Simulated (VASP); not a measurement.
# Si3N4 (P6_3/m) in VASP: settings compared, part 2 of 2

VASP 6.6.1. The steps go on from the part before.

### 4 Electric field gradients, r2SCAN

Contents of POSCAR:

```
Si3N4
1.0
    7.6140000000      0.0000000000      0.0000000000
   -3.8070000000      6.5939174244      0.0000000000
    0.0000000000      0.0000000000      2.9123000000
Si N
6 8
Direct
    0.1739651381      0.7678529185      0.2500000000
    0.4061122196      0.1739651381      0.7500000000
    0.2321470815      0.4061122196      0.2500000000
    0.8260348619      0.2321470815      0.7500000000
    0.5938877804      0.8260348619      0.2500000000
    0.7678529185      0.5938877804      0.7500000000
    0.3333333333      0.6666666667      0.2500000000
    0.6666666667      0.3333333333      0.7500000000
    0.3297582734      0.0299120080      0.2500000000
    0.2998462654      0.3297582734      0.7500000000
    0.9700879920      0.2998462654      0.2500000000
    0.6702417266      0.9700879920      0.7500000000
    0.7001537346      0.6702417266      0.2500000000
    0.0299120080      0.7001537346      0.7500000000
```

Contents of INCAR.step1:

```
ALGO = Normal
EDIFF = 1E-4
ENCUT = 520
GGA = PE
ISMEAR = -1
LASPH = T
LCHARG = F
LREAL = F
LWAVE = T
NBANDS = 45
NELM = 60
PREC = Accurate
SIGMA = 0.02
```

Contents of INCAR.step2:

```
ALGO = Normal
EDIFF = 1E-8
ENCUT = 520
ISIF = 2
ISMEAR = -1
ISTART = 1
LASPH = T
LCHARG = F
LEFG = T
LMIXTAU = T
LREAL = F
LWAVE = F
METAGGA = R2SCAN
NBANDS = 45
NELM = 60
PREC = Accurate
SIGMA = 0.02
```

Contents of KPOINTS:

```
k-points
0
Gamma
  4 4 9
```

Potentials or basis: VASP PAW PBE potentials, release 64 (Si, N).

Command:

```sh
$ cat potpaw_PBE.64/Si/POTCAR potpaw_PBE.64/N/POTCAR > POTCAR
$ cp INCAR.step1 INCAR
$ mpirun -np 1 vasp_std > vasp.out
$ cp INCAR.step2 INCAR
$ mpirun -np 1 vasp_std > vasp.out
```

OUTCAR:

```text
EDIFF = 1E-8
   ENCUT = 520
   ISIF = 2
   ISMEAR = -1
   ISTART = 1
   LASPH = T
   LREAL = F
   METAGGA = R2SCAN
   NELM = 60
   PREC = Accurate

 ion  position               nearest neighbor table
   1  0.174  0.768  0.250-   7 1.73   9 1.74  14 1.74  14 1.74   3 3.00   5 3.00   2 3.06   2 3.06
                             6 3.06   6 3.06
   2  0.406  0.174  0.750-   8 1.73  10 1.74   9 1.74   9 1.74   6 3.00   4 3.00   1 3.06   1 3.06
                             3 3.06   3 3.06
   3  0.232  0.406  0.250-   7 1.73  11 1.74  10 1.74  10 1.74   5 3.00   1 3.00   2 3.06   2 3.06
                             4 3.06   4 3.06
   4  0.826  0.232  0.750-   8 1.73  12 1.74  11 1.74  11 1.74   6 3.00   2 3.00   5 3.06   5 3.06
                             3 3.06   3 3.06
   5  0.594  0.826  0.250-   7 1.73  13 1.74  12 1.74  12 1.74   3 3.00   1 3.00   4 3.06   4 3.06
                             6 3.06   6 3.06
   6  0.768  0.594  0.750-   8 1.73  14 1.74  13 1.74  13 1.74   2 3.00   4 3.00   5 3.06   5 3.06
                             1 3.06   1 3.06
   7  0.333  0.667  0.250-   1 1.73   5 1.73   3 1.73
   8  0.667  0.333  0.750-   4 1.73   2 1.73   6 1.73
   9  0.330  0.030  0.250-   1 1.74   2 1.74   2 1.74
  10  0.300  0.330  0.750-   2 1.74   3 1.74   3 1.74
  11  0.970  0.300  0.250-   3 1.74   4 1.74   4 1.74
  12  0.670  0.970  0.750-   4 1.74   5 1.74   5 1.74
  13  0.700  0.670  0.250-   5 1.74   6 1.74   6 1.74
  14  0.030  0.700  0.750-   6 1.74   1 1.74   1 1.74

  LATTYP: Found a hexagonal cell.
 ALAT       =     7.6140000000
 C/A-ratio  =     0.3824927765

  Lattice vectors:
[... 1207 lines left out ...]
  12     -46.566    20.656    25.910     2.548     0.000     0.000
  13       1.644   -27.554    25.910   -30.382     0.000    -0.000
  14       6.058   -31.967    25.910    27.834    -0.000    -0.000
---------------------------------------------------------------------

 Electric field gradients after diagonalization (V/A^2)
 (convention: |V_zz| > |V_xx| > |V_yy|)
----------------------------------------------------------------------
 ion       V_xx      V_yy      V_zz     asymmetry (V_yy - V_xx)/ V_zz
----------------------------------------------------------------------
   1      -5.664    -4.005     9.669       0.172
   2      -5.664    -4.005     9.669       0.172
   3      -5.664    -4.005     9.669       0.172
   4      -5.664    -4.005     9.669       0.172
   5      -5.664    -4.005     9.669       0.172
   6      -5.664    -4.005     9.669       0.172
   7      23.413    23.412   -46.826       0.000
   8      23.413    23.412   -46.826       0.000
   9      25.910    20.752   -46.662       0.111
  10      25.910    20.753   -46.662       0.111
  11      25.910    20.752   -46.662       0.111
  12      25.910    20.752   -46.662       0.111
  13      25.910    20.753   -46.662       0.111
  14      25.910    20.752   -46.662       0.111
----------------------------------------------------------------------

           NMR quadrupolar parameters

 Cq : quadrupolar parameter    Cq=e*Q*V_zz/h
 eta: asymmetry parameters     (V_yy - V_xx)/ V_zz
 Q  : nuclear electric quadrupole moment in mb (millibarn)
----------------------------------------------------------------------
 ion       Cq(MHz)       eta       Q (mb)
----------------------------------------------------------------------
   1       0.023       0.172       1.000
   2       0.023       0.172       1.000
   3       0.023       0.172       1.000
   4       0.023       0.172       1.000
   5       0.023       0.172       1.000
   6       0.023       0.172       1.000
   7      -0.113       0.000       1.000
   8      -0.113       0.000       1.000
   9      -0.113       0.111       1.000
  10      -0.113       0.111       1.000
  11      -0.113       0.111       1.000
  12      -0.113       0.111       1.000
  13      -0.113       0.111       1.000
  14      -0.113       0.111       1.000
----------------------------------------------------------------------
```

OUTCAR.step1:

```text
EDIFF = 1E-4
   ENCUT = 520
   GGA = PE
   ISMEAR = -1
   LASPH = T
[... 1210 lines left out ...]
      6.24474      1.97716      0.72808         0.000678     -0.000201      0.000000
      1.41010      6.39668      2.18423         0.000513      0.000486     -0.000000
      2.77936      4.41952      0.72808        -0.000165      0.000688      0.000000
     -2.43774      4.61676      2.18423        -0.000678      0.000201     -0.000000
 -----------------------------------------------------------------------------------
    total drift:                                0.000000     -0.000000      0.000000

  FREE ENERGIE OF THE ION-ELECTRON SYSTEM (eV)
  ---------------------------------------------------
  free  energy   TOTEN  =      -114.5120359968 eV

  energy  without entropy=     -114.5120359968  energy(sigma->0) =     -114.51203600
```

OSZICAR.step1:

```text
N       E                     dE             d eps       ncg     rms          rms(c)
DAV:   1     0.289484363253E+03    0.28948E+03   -0.31702E+04  1800   0.132E+03
DAV:   2    -0.106832377159E+03   -0.39632E+03   -0.37657E+03  2315   0.280E+02
DAV:   3    -0.130827588766E+03   -0.23995E+02   -0.23823E+02  2288   0.719E+01
DAV:   4    -0.131213897317E+03   -0.38631E+00   -0.38494E+00  2288   0.980E+00
DAV:   5    -0.131223356653E+03   -0.94593E-02   -0.94460E-02  2206   0.147E+00    0.294E+01
DAV:   6    -0.114635422789E+03    0.16588E+02   -0.58657E+01  2158   0.308E+01    0.131E+01
DAV:   7    -0.114555571387E+03    0.79851E-01   -0.30855E+00  2272   0.724E+00    0.628E+00
DAV:   8    -0.114510045222E+03    0.45526E-01   -0.16807E-01  2163   0.199E+00    0.217E+00
DAV:   9    -0.114509373634E+03    0.67159E-03   -0.38199E-02  2296   0.102E+00    0.310E-01
DAV:  10    -0.114511275468E+03   -0.19018E-02   -0.39028E-03  2035   0.275E-01    0.176E-01
DAV:  11    -0.114511998515E+03   -0.72305E-03   -0.94628E-04  2080   0.158E-01    0.282E-02
DAV:  12    -0.114512035997E+03   -0.37482E-04   -0.49457E-05  1552   0.404E-02
   1 F= -.11451204E+03 E0= -.11451204E+03  d E =-.208463E-11
```

Wall time 7.1 min (1 thread of AMD EPYC 9R45 (Zen 5), shared host); peak memory 0.32 GiB.

What came out:

```
Free energy                             : -144.1604 eV
Pressure                                : -1.5 GPa
Largest force                           : 0.053 eV/Å
Band gap on the k mesh                  : 4.98 eV (least direct gap 5.16 eV)
Largest electric field gradient by atom : Si +9.7; N -46.8, -46.7 (each value once) V/Å²
```

Forces on the atoms (eV/Å):
```
Si   0.017  0.050  0.000
Si  -0.035  0.039  0.000
Si  -0.052 -0.010  0.000
Si  -0.017 -0.050  0.000
Si   0.035 -0.039  0.000
Si   0.052  0.010  0.000
N    0.000  0.000  0.000
N    0.000  0.000  0.000
N    0.009  0.037  0.000
N   -0.028  0.027  0.000
N   -0.037 -0.011  0.000
N   -0.009 -0.037  0.000
N    0.028 -0.027  0.000
N    0.037  0.011  0.000
```

Levels at points of the mesh, in eV from the valence-band top:
```tsv
k point	band 29	band 30	band 31	band 32	band 33	band 34	band 35	band 36
(0.00, 0.00, 0.00)	-1.28	-0.45	-0.38	-0.19	4.98	5.25	5.56	5.56
(0.50, 0.00, 0.00)	-1.34	-0.77	-0.32	-0.24	5.26	5.37	5.54	5.95
```

Electric field gradients, principal values (V/Å²):
```csv
atom,least,middle,greatest (by size)
1 Si,-4.005,-5.664,9.669
2 Si,-4.005,-5.664,9.669
3 Si,-4.005,-5.664,9.669
4 Si,-4.005,-5.664,9.669
5 Si,-4.005,-5.664,9.669
6 Si,-4.005,-5.664,9.669
7 N,23.412,23.413,-46.826
8 N,23.412,23.413,-46.826
9 N,20.752,25.910,-46.662
10 N,20.753,25.910,-46.662
11 N,20.752,25.910,-46.662
12 N,20.752,25.910,-46.662
13 N,20.753,25.910,-46.662
14 N,20.752,25.910,-46.662
```

Caveat: without QUAD_EFG the Cq values of the log hold for a quadrupole moment of 1 mb, not for the nuclei; the PAW data sets were made with another functional, which shifts forces and pressure a little.
